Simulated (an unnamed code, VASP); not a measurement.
CaF2 in VASP and in the unnamed code

```
Ca F
1.0
     3.74957    0.00000    0.00000
     0.00000    3.74957    0.00000
     0.00000    0.00000    3.02289
Ca F
1 2
Direct
  0.00000 0.00000 0.50000
  0.50000 0.00000 0.00000
  0.00000 0.50000 0.00000
```

Alike in both runs: functional RPBE; k mesh 7 × 7 × 9; occupations fermi-dirac, width 0.05 eV; no spin polarisation.

```csv
,VASP,unnamed code
version,VASP 6.6.1,unnamed code
potentials or method,"VASP PAW PBE potentials, release 64 (Ca_sv, F)",unnamed-code PAW
plane-wave cutoff (eV),600,420
valence electrons in the cell,24,24
task,single point,band structure
```

|  | VASP | unnamed code | unnamed code less VASP |
| --- | --- | --- | --- |
| gap on the k mesh at the Fermi level (eV) | 5.37 | 5.37 | +0.008 |
| least direct gap on the mesh (eV) | 5.89 | 5.90 | +0.008 |
| pressure (GPa) | 3.8 | 3.7 | -0.09 |
| traceless stress, the component that is largest in VASP (GPa) | 0.10 | -0.02 | -0.119 |

VASP's potentials were made for PBE, not for RPBE. The functional is the same, so the differences come from potentials, cutoffs and numerics.

Noted on the unnamed code's run: the k mesh misses the band edges, so the gap on the mesh is wider than the one along the path.

Cost of the runs:

- unnamed code: 8.4 s of wall time on 2 threads of an AMD EPYC (Zen 3), started by `dft run input.yaml --threads 2 --pin off --max-ram 5632MiB --backend cpu --events-out ev --progress --plain --runs-dir out`.

Each run was timed once on a host shared with other jobs, which can slow it. A run may also have computed things that aren't shown. The unnamed code was a development build.
